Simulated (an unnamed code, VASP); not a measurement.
# Two plane-wave programs on I

The input INCAR:

```
SYSTEM = I
PREC = Accurate ; ENCUT = 520
EDIFF = 1E-6 ; ISMEAR = -1
SIGMA = 0.08 ; LREAL = .FALSE.
LASPH = .TRUE. ; NELM = 80
ALGO = Normal ; ISIF = 2
LWAVE = .FALSE. ; LCHARG = .FALSE.
NBANDS = 14
```

KPOINTS

```
Automatic mesh
0
G
  12 12 7
  0 0 0
```

The input POSCAR:

```
I
1.0
    3.8059600065      0.0000000000      0.0000000000
   -1.9029800032      3.2960580515      0.0000000000
    0.0000000000      0.0000000000      4.8934290635
I
2
Direct
    0.3333333333      0.6666666667      0.2500000000
    0.6666666667      0.3333333333      0.7500000000
```

Input for the unnamed code:

```yaml
crystal:
  lattice:
    - [3.8059600065, 0.0, 0.0]
    - [-1.9029800032, 3.2960580515, 0.0]
    - [0.0, 0.0, 4.8934290635]
  atoms:
    - { symbol: I, position: [0.3333333333, 0.6666666667, 0.25] }
    - { symbol: I, position: [0.6666666667, 0.3333333333, 0.75] }
kpoints:
  mp_grid: { grid: [12, 12, 7] }
scf:
  occupations: { method: fermi_dirac, width: 0.08 }
hamiltonian:
  xc: lda
  pseudopotentials: { kind: paw }
output:
  forces: true
  stress: true
  eigenvalues: true
  populations: true
  write_density: true
  write_potential: true
  elf: true
  volumetric_format: npy
```

Change from the starting cell: volume scaled by 0.92, PAW files.

Alike in both runs: task single point; functional LDA; k mesh 12 × 12 × 7; occupations fermi-dirac, width 0.08 eV; no spin polarisation.

|  | VASP | unnamed code |
| --- | --- | --- |
| version | VASP 6.6.1 | unnamed code |
| potentials or method | VASP PAW LDA potentials, release 64 (I) | PAW with the unnamed code's default frozen-core files, scalar-relativistic |
| plane-wave cutoff (eV) | 520 | 420 |
| valence electrons in the cell | 14 | 34 |

```tsv
	VASP	unnamed code	unnamed code less VASP
pressure (GPa)	2.9	2.9	-0.01
```

LDA's correlation is that of Perdew and Zunger in VASP and of Perdew and Wang (1992) in the unnamed code. VASP's potentials hold 14 valence electrons a cell and the unnamed code's 34, so a difference there can come from the potentials and not from the codes.

Neither program's run includes spin-orbit coupling.

Run times:

|  | unnamed code | VASP |
| --- | --- | --- |
| wall time | 7.1 s | not given |
| run on | 1 thread | 1 core |
| processor | Arm Neoverse V2 | AMD EPYC 9R45 (Zen 5) |
| launch command | `dft run input.yaml --threads 1 --pin off --max-ram 2048MiB --backend cpu --events-out ev --progress --plain --runs-dir out` | `mpirun -np 1 vasp_std > vasp.out` |

Each run was timed once on a shared host, so it is rough. A run may also have computed things that aren't shown. The unnamed code was a development build. These times show the scale of the cost.
